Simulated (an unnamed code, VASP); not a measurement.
**One calculation of Zr3CdC, two programs**

```
Zr Cd C
1.0
     4.66178    0.00000    0.00000
     0.00000    4.66178    0.00000
     0.00000    0.00000    4.66178
Zr Cd C
3 1 1
Direct
  0.00000 0.50000 0.50000
  0.50000 0.00000 0.50000
  0.50000 0.50000 0.00000
  0.00000 0.00000 0.00000
  0.50000 0.50000 0.50000
```

Alike in both runs: task single point; functional PBE; k mesh 8 × 8 × 8; occupations gaussian, width 0.1 eV; no spin polarisation.

|  | VASP | unnamed code |
| --- | --- | --- |
| version | VASP 6.6.1 | unnamed code |
| potentials or method | VASP PAW PBE potentials, release 64 (Zr_sv, Cd, C) | scalar-relativistic, plane waves, PAW |
| plane-wave cutoff (eV) | 520 | 420 |
| valence electrons in the cell | 52 | 60 |

```csv
,VASP,unnamed code,unnamed code less VASP
gap on the k mesh at the Fermi level (eV),none,none,-
pressure (GPa),-6.6,-6.7,-0.13
```

A gap of «none» marks a metal or a gap that the smearing closes. VASP's potentials hold 52 valence electrons a cell and the unnamed code's 60, so a difference there can come from the potentials and not from the codes.

How long it took:

- unnamed code: 2.4 s of wall time on 1 thread of an AMD EPYC 9R45 (Zen 5), started by `dft run input.yaml --threads 1 --pin off --max-ram 2048MiB --backend cpu --events-out ev --progress --plain --runs-dir out`.

Each run was timed once on a shared host, so it is rough. A run may also have computed things that aren't shown. The unnamed code was a development build.
